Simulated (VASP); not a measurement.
Wanted: the native input for a VASP 6.6.1 run.

| Quantity | Value |
| --- | --- |
| Task | single point |
| Functional | PBE |
| Potentials or basis | VASP PAW PBE potentials, release 64 (Bi_d, S) |
| Cutoff | 520 eV |
| k mesh | 6 × 6 × 10 |
| Occupations | gaussian, width 0.1 eV |
| Spin | no spin polarisation |
| Dipole correction | no |
| Further INCAR settings | ALGO = Normal; EDIFF = 1e-06; NBANDS = 48 |

The structure of Bi3S5 lies in POSCAR:

```
Bi3S5
1.0
    7.7283681226      0.0000000000      0.0000000000
   -3.8641840613      6.6929631240      0.0000000000
    0.0000000000      0.0000000000      3.5710964221
Bi S
3 5
Direct
    0.6746271961      0.0000000000      0.5000000000
    0.0000000000      0.6746271961      0.5000000000
    0.3253728039      0.3253728039      0.5000000000
    0.2508654128      0.0000000000      0.0000000000
    0.0000000000      0.2508654128      0.0000000000
    0.7491345872      0.7491345872      0.0000000000
    0.3333333333      0.6666666667      0.0000000000
    0.6666666667      0.3333333333      0.0000000000
```

The cell was generated, and may not be a known phase.

The input as run:

INCAR

```
PREC = Accurate
ENCUT = 520
EDIFF = 1E-6
ISMEAR = 0
SIGMA = 0.1
LREAL = False
LASPH = True
NELM = 80
ALGO = Normal
ISIF = 2
LWAVE = False
LCHARG = True
GGA = PE
LELF = True
LVHAR = True
NBANDS = 48
```

KPOINTS

```
Automatic mesh
0
Gamma
  6 6 10
```

Potentials or basis: VASP PAW PBE potentials, release 64 (Bi_d, S).

The run is started by

```bash
$ cat potpaw_PBE.64/Bi_d/POTCAR potpaw_PBE.64/S/POTCAR > POTCAR
$ mpirun -np 1 vasp_std > vasp.out
```

Results of the run:

The pressure is -0.1 GPa, the largest force is 0.003 eV/Å and the band gap on the k mesh is zero (an odd number of electrons rules out a gap without spin polarisation).

Caveat: spin-orbit coupling is left out, which moves the levels of the heavy elements; an odd number of electrons without spin polarisation forces a metal; a magnetic or distorted state may lie lower.

Run time: 11 min on 1 thread of Intel Xeon 8259CL, with other jobs on the host, peak memory 0.48 GiB.
